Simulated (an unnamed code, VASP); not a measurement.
**One calculation of InB2, two programs**

Contents of INCAR:

```
SYSTEM = InB2
  ALGO = Normal
  EDIFF = 1E-6
  EDIFFG = -0.04
  ENCUT = 600
  GGA = PE
  IBRION = 2
  ISIF = 3
  ISMEAR = 0
  LASPH = .TRUE.
  LCHARG = .FALSE.
  LREAL = .FALSE.
  LWAVE = .FALSE.
  NELM = 100
  NSW = 90
  PREC = Accurate
  SIGMA = 0.1
```

The input KPOINTS:

```
k-points
0
G
  6 6 6
  0 0 0
```

POSCAR

```
InB2
1.0
    1.7052311600      0.9845156700      4.3731766900
   -1.7052311600      0.9845156700      4.3731766900
    0.0000000000     -1.9690313400      4.3731766900
In B
1 2
Direct
    0.0000000000      0.0000000000      0.0000000000
    0.4160641100      0.4160641100      0.4160641100
    0.5839358900      0.5839358900      0.5839358900
```

Input for the unnamed code:

```yaml
crystal:
  lattice:
    - [1.70523116, 0.98451567, 4.37317669]
    - [-1.70523116, 0.98451567, 4.37317669]
    - [0.0, -1.96903134, 4.37317669]
  atoms:
    - { symbol: In, position: [0.0, 0.0, 0.0] }
    - { symbol: B, position: [0.41606411, 0.41606411, 0.41606411] }
    - { symbol: B, position: [0.58393589, 0.58393589, 0.58393589] }
basis:
  ecutwfc: 420
kpoints:
  mp_grid: { grid: [6, 6, 6] }
hamiltonian:
  xc: pbe
scf:
  occupations: { method: gaussian, width: 0.1 }
  lower_state_search: "off"
output:
  forces: true
  stress: true
  eigenvalues: true
relax:
  adjacent_minimum: "off"
  f_tol: 0.04
  max_steps: 70
  cell: { stress_tol: 0.4 }
```

Alike in both runs: task relaxation of cell and atoms; functional PBE; k mesh 6 × 6 × 6; occupations gaussian, width 0.1 eV; no spin polarisation.

```csv
,VASP,unnamed code
version,VASP 6.6.1,unnamed code
potentials or method,"VASP PAW PBE potentials, release 64 (In_d, B)","scalar-relativistic, plane waves, PAW"
plane-wave cutoff (eV),600,420
valence electrons in the cell,19,19
```

```tsv
	VASP	unnamed code	unnamed code less VASP
gap on the k mesh at the Fermi level, each at its own relaxed structure (eV)	none	none	-
relaxed volume (Å³/atom)	14.25	14.27	+0.017
relaxed length of the cell vector where the two differ most in proportion (Å)	3.980	3.974	-0.0059
```

A gap of «none» marks a metal or a gap that the smearing closes.

The k mesh is coarse, so the values compare programs but aren't converged.

Cost of the runs:

|  | unnamed code | VASP |
| --- | --- | --- |
| wall time | 23 s | not given |
| run on | 1 thread | 1 core |
| processor | Arm Neoverse V1 | Intel Xeon 8259CL |
| launch command | `dft run input.yaml --threads 1 --pin off --max-ram 2560MiB --backend cpu --events-out ev --progress --plain --runs-dir out` | `mpirun -np 1 vasp_std > vasp.out` |

Each run was timed once on a host shared with other jobs, which can slow it. The unnamed code's time covers its whole relaxation, of 15 steps. The unnamed code was a development build. These times show the scale of the cost.
